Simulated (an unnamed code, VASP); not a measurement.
**One calculation of Ru, two programs**

```
Ru
1.0
     2.70246    0.00000    0.00000
    -1.35123    2.34040    0.00000
     0.00000    0.00000    4.26584
Ru
2
Direct
  0.33333 0.66667 0.25000
  0.66667 0.33333 0.75000
```

Alike in both runs: functional r2SCAN; k mesh 18 × 18 × 10; occupations gaussian, width 0.1 eV; no spin polarisation.

The unnamed code relaxed the structure, and its values are those at the end. VASP's run is a single point on that final structure, the one shown.

|  | VASP | unnamed code |
| --- | --- | --- |
| version | VASP 6.6.1 | unnamed code |
| potentials or method | VASP PAW PBE potentials, release 64 (Ru_pv) | scalar-relativistic, plane waves, PAW |
| plane-wave cutoff (eV) | 520 | 500 |
| valence electrons in the cell | 28 | 32 |

The unnamed code gave:

| Item | Value |
| --- | --- |
| gap on the k mesh at the Fermi level (eV) | none |
| pressure (GPa) | 0.0 |

Task: Estimate VASP's values.

Result: gap on the k mesh at the Fermi level (eV): none; pressure (GPa): 1.5.

VASP's potentials were made for PBE, not for r2SCAN. A gap of «none» marks a metal or a gap that the smearing closes. The functional is the same, so the differences come from potentials, cutoffs and numerics. VASP's potentials hold 28 valence electrons a cell and the unnamed code's 32, so a difference there can come from the potentials and not from the codes.

Time and hardware:

- unnamed code: 49 s of wall time on 1 thread of an Arm Neoverse V2, started by `dft run input.yaml --threads 1 --pin off --max-ram 2560MiB --backend cpu --events-out ev --progress --plain --runs-dir out`.

Each time is that of a single run on a host shared with other jobs, which can slow it. The unnamed code's time covers its whole relaxation, of 4 steps. The unnamed code was a development build. These times show the scale of the cost.
